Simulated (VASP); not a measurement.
Write the native input for VASP 6.6.1 that does the following.

```yaml
Task: single point
Functional: PBEsol
Potentials_or_basis: VASP PAW PBE potentials, release 64 (Se)
Cutoff: 520 eV
k_mesh: 6 × 6 × 2
Occupations: gaussian, width 0.1 eV
Spin: no spin polarisation
Dipole_correction: no
Further_INCAR_settings: ALGO = Normal; EDIFF = 1e-06; NBANDS = 20
```

The structure of Se lies in POSCAR:

```
Se
1.0
    2.2324332913     -2.2297882788      0.0000000000
    2.2324332913      2.2297882788      0.0000000000
    0.0000000000      0.0000000000      9.6830877849
Se
4
Direct
    0.9991339905      0.0008660095      0.1141516812
    0.5008660095      0.4991339905      0.6141516812
    0.0008660095      0.9991339905      0.8858483188
    0.4991339905      0.5008660095      0.3858483188
```

One way to write it, as run:

INCAR

```
SYSTEM = Se
ALGO     = Normal         ! electronic algorithm
EDIFF    = 1E-6           ! SCF threshold, eV
ENCUT    = 520            ! plane-wave cutoff, eV
GGA      = PS             ! functional
ISIF     = 2              ! what is computed and relaxed
ISMEAR   = 0              ! smearing method
LASPH    = .True.         ! aspherical terms in the spheres
LCHARG   = .True.         ! write CHGCAR
LELF     = .True.         ! ELF
LREAL    = .False.        ! projectors in reciprocal space
LVHAR    = .True.       
LWAVE    = .False.        ! write WAVECAR
NBANDS   = 20             ! bands
NELM     = 80             ! most SCF steps
PREC     = Accurate       ! precision mode
SIGMA    = 0.1            ! smearing width, eV
```

KPOINTS

```
k-points
0
Gamma
  6 6 2
  0 0 0
```

Potentials or basis: VASP PAW PBE potentials, release 64 (Se).

Launch:

```sh
$ cat potpaw_PBE.64/Se/POTCAR > POTCAR
$ mpirun -np 1 vasp_std > vasp.out
```

It gave:

The pressure is 0.0 GPa, the largest force is 0.069 eV/Å and the band gap on the k mesh is zero (bands 12 and 13 overlap by 3.95 eV).

Caveat: this functional lacks dispersion, which holds the molecules together, so the pressure and a relaxed volume are unreliable; the PAW data sets were made with another functional, which shifts forces and pressure a little.

It took 32 s on 1 thread of Intel(R) Xeon(R) Platinum 8259CL CPU @ 2.50GHz (Skylake/Cascade Lake) (shared host), peak memory 0.2 GiB.
